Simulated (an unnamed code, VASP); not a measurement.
# Mg2B: VASP beside the unnamed code

Contents of INCAR:

```
ALGO = Fast
EDIFF = 1E-6
EDIFFG = -0.04
ENCUT = 600
GGA = PE
IBRION = 2
ISIF = 3
ISMEAR = 0
LASPH = True
LCHARG = False
LREAL = False
LWAVE = False
NELM = 100
NSW = 90
PREC = Accurate
SIGMA = 0.1
```

Contents of KPOINTS:

```
k-points
0
Gamma
  6 6 6
```

Contents of POSCAR:

```
Mg2B
1.0
   -1.9155026889      1.9155026889      3.1416213766
    1.9155026889     -1.9155026889      3.1416213766
    1.9155026889      1.9155026889     -3.1416213766
Mg B
2 1
Direct
    0.5930000000      0.5930000000      0.0000000000
    0.4070000000      0.4070000000      0.0000000000
    0.0000000000      0.0000000000      0.0000000000
```

Input for the unnamed code:

```yaml
crystal:
  lattice:
    - [-1.9155026889, 1.9155026889, 3.1416213766]
    - [1.9155026889, -1.9155026889, 3.1416213766]
    - [1.9155026889, 1.9155026889, -3.1416213766]
  atoms:
    - { symbol: Mg, position: [0.593, 0.593, 0.0] }
    - { symbol: Mg, position: [0.407, 0.407, 0.0] }
    - { symbol: B, position: [0.0, 0.0, 0.0] }
basis:
  ecutwfc: 420
kpoints:
  mp_grid: { grid: [6, 6, 6] }
hamiltonian:
  xc: pbe
scf:
  occupations: { method: gaussian, width: 0.1 }
  lower_state_search: "off"
output:
  forces: true
  stress: true
  eigenvalues: true
relax:
  adjacent_minimum: "off"
  f_tol: 0.04
  max_steps: 70
  cell: { stress_tol: 0.4 }
```

Alike in both runs: task relaxation of cell and atoms; functional PBE; k mesh 6 × 6 × 6; occupations gaussian, width 0.1 eV; no spin polarisation.

|  | VASP | unnamed code |
| --- | --- | --- |
| version | VASP 6.6.1 | unnamed code |
| potentials or method | VASP PAW PBE potentials, release 64 (Mg, B), cutoff 600 eV | scalar-relativistic, plane waves, PAW |
| valence electrons in the cell | 7 | 23 |

VASP gave:

- gap on the k mesh at the Fermi level, each at its own relaxed structure (eV): none
- relaxed volume (Å³/atom): 19.89
- relaxed cell length with the largest relative difference (Å): 7.089

Task: Estimate the unnamed code's values.

Result: gap on the k mesh at the Fermi level, each at its own relaxed structure (eV): none; relaxed volume (Å³/atom): 15.31; relaxed cell length with the largest relative difference (Å): 4.572.

A gap of «none» marks a metal or a gap that the smearing closes. One of these differences is far larger than is usual between the two programs; its cause wasn't traced. VASP's potentials hold 7 valence electrons a cell and the unnamed code's 23, so a difference there can come from the potentials and not from the codes.

The k mesh is coarse, so the values compare programs but aren't converged. Noted on VASP's run: the volume moved by over 15 %.

How long it took:

- unnamed code: 9 s of wall time on 1 thread of an Intel Xeon 6975P-C (Granite Rapids), started by `dft run input.yaml --threads 1 --pin off --max-ram 2560MiB --backend cpu --events-out ev --progress --plain --runs-dir out`.

Each run was timed once on a host shared with other jobs, which can slow it. The unnamed code's time covers its whole relaxation, of 12 steps. The unnamed code was a development build. These times show the scale of the cost.
